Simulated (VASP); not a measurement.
# BAs (F-43m) in VASP: further runs

Runs on BAs. Level: LDA. Tasks: vibrations by perturbation theory.

All numbers are computed with VASP 6.6.1; they aren't measurements. Logs are shortened: lines on timing, memory, paths and dates and some standing lists are left out, and cuts for length are marked.

## 1. The cell of the first run

It takes space group F-43m (No. 216, cubic). The conventional cell has a = 4.732 Å, b = 4.732 Å, c = 4.732 Å, α = 90.00°, β = 90.00°, γ = 90.00°. Within 2.7 Å of B (site symmetry -43m) lie 4 As at 2.05 Å. Within 2.7 Å of As (site symmetry -43m) lie 4 B at 2.05 Å.

## 2. Vibrations by perturbation theory, LDA

INCAR reads:

```
SYSTEM = BAs
PREC = Accurate
ENCUT = 500
EDIFF = 1E-8
ISMEAR = 0
SIGMA = 0.01
LREAL = .False.
LASPH = .True.
NELM = 120
ALGO = Normal
ISIF = 2
LWAVE = .False.
LCHARG = .False.
NBANDS = 11
IBRION = 8
NSW = 1
LEPSILON = .True.
GGA_COMPAT = .False.
```

KPOINTS reads:

```
Automatic mesh
0
Gamma
  12 12 12
  0 0 0
```

POSCAR reads:

```
BAs
1.0
    0.0000000000      2.3661193400      2.3661193400
    2.3661193400      0.0000000000      2.3661193400
    2.3661193400      2.3661193400      0.0000000000
B As
1 1
Direct
    0.0000000000      0.0000000000      0.0000000000
    0.2500000000      0.2500000000      0.2500000000
```

Potentials or basis: VASP PAW LDA potentials, release 64 (B, As).

Run with:

```console
> cat potpaw_LDA.64/B/POTCAR potpaw_LDA.64/As/POTCAR > POTCAR
> mpirun -np 1 vasp_std > vasp.out
```

OUTCAR:

```text
SYSTEM = BAs
   PREC = Accurate
   ENCUT = 500
   EDIFF = 1E-8
   ISMEAR = 0
   LREAL = .False.
   LASPH = .True.
   NELM = 120
   ISIF = 2
   IBRION = 8
   NSW = 1
   LEPSILON = .True.

 ion  position               nearest neighbor table
   1  0.000  0.000  0.000-   2 2.05   2 2.05   2 2.05   2 2.05
   2  0.250  0.250  0.250-   1 2.05   1 2.05   1 2.05   1 2.05

  LATTYP: Found a face centered cubic cell.
 ALAT       =     4.7322386800

  Lattice vectors:

 A1 = (   0.0000000000,   2.3661193400,   2.3661193400)
 A2 = (   2.3661193400,   0.0000000000,   2.3661193400)
 A3 = (   2.3661193400,   2.3661193400,   0.0000000000)

Analysis of symmetry for initial positions (statically):
=====================================================================
 Subroutine PRICEL returns:
 Original cell was already a primitive cell.

 Routine SETGRP: Setting up the symmetry group for a
 face centered cubic supercell.

 Subroutine GETGRP returns: Found 24 space group operations
 (whereof 24 operations were pure point group operations)
 out of a pool of 48 trial point group operations.

The static configuration has the point symmetry T_d .

Analysis of symmetry for dynamics (positions and initial velocities):
=====================================================================
 Subroutine PRICEL returns:
 Original cell was already a primitive cell.

 Routine SETGRP: Setting up the symmetry group for a
 face centered cubic supercell.

 Subroutine GETGRP returns: Found 24 space group operations
 (whereof 24 operations were pure point group operations)
 out of a pool of 48 trial point group operations.

The dynamic configuration has the point symmetry T_d .

 Subroutine INISYM returns: Found 24 space group operations
 (whereof 24 operations are pure point group operations),
 and found     1 'primitive' translations

----------------------------------------------------------------------------------------

                                     Primitive cell

  volume of cell :      26.4935

  direct lattice vectors                    reciprocal lattice vectors
     0.000000000  2.366119340  2.366119340    -0.211316476  0.211316476  0.211316476
     2.366119340  0.000000000  2.366119340     0.211316476 -0.211316476  0.211316476
     2.366119340  2.366119340  0.000000000     0.211316476  0.211316476 -0.211316476

  length of vectors
     3.346198061  3.346198061  3.346198061     0.366010872  0.366010872  0.366010872

  position of ions in fractional coordinates (direct lattice)
     0.000000000  0.000000000  0.000000000
     0.250000000  0.250000000  0.250000000

  ion indices of the primitive-cell ions
   primitive index   ion index
                 1           1
                 2           2

----------------------------------------------------------------------------------------

 KPOINTS: Automatic mesh

Automatic generation of k-mesh.
 Grid dimensions read from file:
 generate k-points for:   12   12   12

 Generating k-lattice:

  Cartesian coordinates                     Fractional coordinates (reciprocal lattice)
    -0.017609706  0.017609706  0.017609706     0.083333333  0.000000000  0.000000000
[... 485 lines left out ...]
  ---------------------------------------------------
  free energy    TOTEN  =        -0.67333277 eV

  energy without entropy =       -0.67333277

------------------------ aborting loop because EDIFF is reached ----------------------------------------

--------------------------------------- Ionic step        2  -------------------------------------------

------------------------ aborting loop because EDIFF is reached ----------------------------------------

--------------------------------------- Ionic step        3  -------------------------------------------

------------------------ aborting loop because EDIFF is reached ----------------------------------------

 PIEZOELECTRIC TENSOR FIELD DIRECTION 3  (e Angst)
 -----------------------------------------------------------------------------
    -0.00052  0.21210  0.00000           ( -0.00000  0.10039  0.00000)
     0.21210 -0.00052  0.00000           (  0.10039 -0.00000  0.00000)
     0.00000  0.00000  0.00019           (  0.00000  0.00000 -0.00000)

 PIEZOELECTRIC TENSOR FIELD DIRECTION 3  (C/m^2)
 -----------------------------------------------------------------------------
    -0.00032  0.12827  0.00000
     0.12827 -0.00032  0.00000
     0.00000  0.00000  0.00011

--------------------------------------- Ionic step        4  -------------------------------------------

------------------------ aborting loop because EDIFF is reached ----------------------------------------

[... ionic steps 5 to 6 ...]

--------------------------------------- Ionic step        7  -------------------------------------------

 Free energy of the ion-electron system (eV)
  ---------------------------------------------------
  ---------------------------------------------------
  free energy    TOTEN  =        -0.03765460 eV

  energy without entropy =       -0.03765460

------------------------ aborting loop because EDIFF is reached ----------------------------------------

 INTERNAL STRAIN TENSOR  FOR ION    2  DIRECTION 1   (eV/Angst):
 -----------------------------------------------------------------------------
     0.00447  0.00000  0.00000
     0.00000 -0.00040 -7.60337
     0.00000 -7.60337 -0.00040

 MACROSCOPIC STATIC DIELECTRIC TENSOR (including local field effects in DFT)
 ------------------------------------------------------
           9.650664    -0.000000    -0.000000
           0.000000     9.650664     0.000000
           0.000000     0.000000     9.650664
 ------------------------------------------------------

 PIEZOELECTRIC TENSOR (including local field effects)  for field in x, y, z        (e  Angst)
          XX          YY          ZZ          XY          YZ          ZX
  --------------------------------------------------------------------------------
  x    -0.00000    -0.00000     0.00000     0.00000     0.20783     0.00000
  y    -0.00000     0.00000     0.00000     0.00000     0.00000     0.20783
  z     0.00000     0.00000    -0.00000     0.20783     0.00000     0.00000

 PIEZOELECTRIC TENSOR (including local field effects)  for field in x, y, z        (C/m^2)
          XX          YY          ZZ          XY          YZ          ZX
  --------------------------------------------------------------------------------
  x    -0.00000    -0.00000     0.00000     0.00000     0.12568     0.00000
  y    -0.00000     0.00000     0.00000     0.00000     0.00000     0.12568
  z     0.00000     0.00000    -0.00000     0.12568     0.00000     0.00000

 BORN EFFECTIVE CHARGES (including local field effects) (in |e|, cummulative output)
 ---------------------------------------------------------------------------------
 ion    1
    1    -0.58024     0.00000     0.00000
    2    -0.00000    -0.58024     0.00000
    3    -0.00000    -0.00000    -0.58024
 ion    2
    1     0.58024    -0.00000    -0.00000
    2     0.00000     0.58024     0.00000
    3     0.00000     0.00000     0.58024

 INTERNAL STRAIN TENSOR FOR ION    2 for displacements in x,y,z  (eV/Angst):
          X           Y           Z          XY          YZ          ZX
  --------------------------------------------------------------------------------
  x     0.00000     0.00000     0.00000     0.00000    -7.60337     0.00000
  y     0.00000     0.00000     0.00000     0.00000     0.00000    -7.60337
  z     0.00000     0.00000     0.00000    -7.60337     0.00000     0.00000

 SECOND DERIVATIVES (NOT SYMMETRIZED)
 ------------------------------------
               1X          1Y          1Z          2X          2Y          2Z
  1X   -17.255556    0.000000    0.000000   17.255556    0.000000    0.000000
  1Y     0.000000  -17.255556    0.000000    0.000000   17.255556    0.000000
  1Z     0.000000    0.000000  -17.255556    0.000000    0.000000   17.255556
  2X    17.262656    0.000000    0.000000  -17.262656    0.000000    0.000000
  2Y     0.000000   17.262656    0.000000    0.000000  -17.262656    0.000000
  2Z     0.000000    0.000000   17.262656    0.000000    0.000000  -17.262656

 Eigenvectors and eigenvalues of the dynamical matrix
 ----------------------------------------------------

   1 f  =   21.128218 THz   132.752507 2PiTHz  704.761484 cm-1    87.379248 meV
             X         Y         Z           dx          dy          dz
      0.000000  0.000000  0.000000     0.000000    0.934802    0.000000
      1.183060  1.183060  1.183060     0.000000   -0.355171    0.000000
[... 21 lines left out ...]
   6 f/i=    0.001443 THz     0.009066 2PiTHz    0.048132 cm-1     0.005968 meV
             X         Y         Z           dx          dy          dz
      0.000000  0.000000  0.000000     0.000000   -0.355171    0.000000
      1.183060  1.183060  1.183060     0.000000   -0.934802    0.000000

--------------------------------------------------------------------------------------------------------

 MACROSCOPIC STATIC DIELECTRIC TENSOR IONIC CONTRIBUTION
 ------------------------------------------------------
           0.133236     0.000000    -0.000000
           0.000000     0.133236     0.000000
          -0.000000     0.000000     0.133236
 ------------------------------------------------------

 ELASTIC MODULI CONTR FROM IONIC RELAXATION (kBar)
 Direction    XX          YY          ZZ          XY          YZ          ZX
 --------------------------------------------------------------------------------
 XX          -0.0000     -0.0000     -0.0000     -0.0000      0.0000     -0.0000
 YY          -0.0000     -0.0000     -0.0000     -0.0000     -0.0000      0.0000
 ZZ          -0.0000     -0.0000     -0.0000      0.0000     -0.0000     -0.0000
 XY          -0.0000     -0.0000      0.0000   -212.0138      0.0000      0.0000
 YZ           0.0000     -0.0000     -0.0000      0.0000   -212.0138      0.0000
 ZX          -0.0000      0.0000     -0.0000      0.0000      0.0000   -212.0138
 --------------------------------------------------------------------------------

 PIEZOELECTRIC TENSOR IONIC CONTR  for field in x, y, z        (C/m^2)
          XX          YY          ZZ          XY          YZ          ZX
  --------------------------------------------------------------------------------
  x     0.00000    -0.00000    -0.00000     0.00000    -0.15815     0.00000
  y    -0.00000     0.00000    -0.00000     0.00000    -0.00000    -0.15815
  z    -0.00000    -0.00000     0.00000    -0.15815    -0.00000    -0.00000
```

It took 4.2 min on 1 thread of Intel Xeon (Emerald Rapids), shared host; peak memory 0.31 GiB.

What came out:

```yaml
Electronic_dielectric_tensor_diagonal: 9.65
Born_charges_mean_of_the_diagonal: B -0.58; As +0.58 e
Highest_phonon_frequency_at_Γ_LO-TO_splitting_left_out: 705 cm⁻¹
```

Phonon frequencies in cm⁻¹ (negative: imaginary):
| q point | frequencies |
| --- | --- |
| (0.000, 0.000, 0.000) | 0 0 0 705 705 705 |

Electronic dielectric tensor:
```
9.65 0.00 0.00
0.00 9.65 0.00
0.00 0.00 9.65
```

Born effective charge tensors (e):
atom 1, B
```
-0.58  0.00  0.00
 0.00 -0.58  0.00
 0.00  0.00 -0.58
```
atom 2, As
```
0.58 0.00 0.00
0.00 0.58 0.00
0.00 0.00 0.58
```

## 3. Vibrations by perturbation theory, LDA

INCAR reads:

```
PREC = Accurate
ENCUT = 500
EDIFF = 1E-8
ISMEAR = 0
SIGMA = 0.01
LREAL = False
LASPH = True
NELM = 120
ALGO = Normal
ISIF = 2
LWAVE = False
LCHARG = False
GGA = CA
NBANDS = 11
IBRION = 8
NSW = 1
LEPSILON = True
GGA_COMPAT = False
```

KPOINTS reads:

```
Automatic mesh
0
Gamma
  10 10 10
```

POSCAR reads:

```
BAs
1.0
    0.0000000000      2.3661934107      2.3661934107
    2.3661934107      0.0000000000      2.3661934107
    2.3661934107      2.3661934107      0.0000000000
B As
1 1
Direct
    0.0000000000      0.0000000000      0.0000000000
    0.2500000000      0.2500000000      0.2500000000
```

Potentials or basis: VASP PAW LDA potentials, release 64 (B, As).

Run with:

```console
> cat potpaw_LDA.64/B/POTCAR potpaw_LDA.64/As/POTCAR > POTCAR
> mpirun -np 1 vasp_std > vasp.out
```

OUTCAR:

```text
PREC = Accurate
   ENCUT = 500
   EDIFF = 1E-8
   ISMEAR = 0
   LREAL = False
   LASPH = True
   NELM = 120
   ISIF = 2
   GGA = CA
   IBRION = 8
   NSW = 1
   LEPSILON = True

 ion  position               nearest neighbor table
   1  0.000  0.000  0.000-   2 2.05   2 2.05   2 2.05   2 2.05
   2  0.250  0.250  0.250-   1 2.05   1 2.05   1 2.05   1 2.05

  LATTYP: Found a face centered cubic cell.
 ALAT       =     4.7323868214

[... 663 lines left out ...]
      1.183097  1.183097  1.183097     0.355173    0.000000    0.000000
[... 21 lines left out ...]
   6 f/i=    0.001498 THz     0.009412 2PiTHz    0.049969 cm-1     0.006195 meV
             X         Y         Z           dx          dy          dz
      0.000000  0.000000  0.000000     0.000000    0.239089    0.262649
      1.183097  1.183097  1.183097     0.000000    0.629272    0.691281

--------------------------------------------------------------------------------------------------------

 MACROSCOPIC STATIC DIELECTRIC TENSOR IONIC CONTRIBUTION
 ------------------------------------------------------
           0.132754    -0.000000     0.000000
          -0.000000     0.132754    -0.000000
           0.000000    -0.000000     0.132754
 ------------------------------------------------------

 ELASTIC MODULI CONTR FROM IONIC RELAXATION (kBar)
 Direction    XX          YY          ZZ          XY          YZ          ZX
 --------------------------------------------------------------------------------
 XX          -0.0000      0.0000      0.0000      0.0000     -0.0000      0.0000
 YY           0.0000     -0.0000      0.0000      0.0000      0.0000     -0.0000
 ZZ           0.0000      0.0000     -0.0000     -0.0000      0.0000      0.0000
 XY           0.0000      0.0000     -0.0000   -211.0849      0.0000      0.0000
 YZ          -0.0000      0.0000      0.0000      0.0000   -211.0849      0.0000
 ZX           0.0000     -0.0000      0.0000      0.0000      0.0000   -211.0849
 --------------------------------------------------------------------------------

 PIEZOELECTRIC TENSOR IONIC CONTR  for field in x, y, z        (C/m^2)
          XX          YY          ZZ          XY          YZ          ZX
  --------------------------------------------------------------------------------
  x    -0.00000     0.00000     0.00000    -0.00000    -0.15752     0.00000
  y     0.00000    -0.00000     0.00000     0.00000     0.00000    -0.15752
  z     0.00000     0.00000    -0.00000    -0.15752    -0.00000     0.00000
```

Run time: 2.7 min. Hardware: 1 thread of Intel Xeon 8481C, shared host; peak memory 0.24 GiB.

What came out:

```yaml
Electronic_dielectric_tensor_diagonal: 9.73
Born_charges_mean_of_the_diagonal: B -0.58; As +0.58 e
Highest_phonon_frequency_at_Γ_LO-TO_splitting_left_out: 705 cm⁻¹
```

Phonon frequencies in cm⁻¹ (negative: imaginary):
```
              q point        frequencies
(0.000, 0.000, 0.000)  0 0 0 705 705 705
```

Electronic dielectric tensor:
```
9.73 0.00 0.00
0.00 9.73 0.00
0.00 0.00 9.73
```

Born effective charge tensors (e):
atom 1, B
```
-0.58  0.00  0.00
 0.00 -0.58  0.00
 0.00  0.00 -0.58
```
atom 2, As
```
0.58 0.00 0.00
0.00 0.58 0.00
0.00 0.00 0.58
```
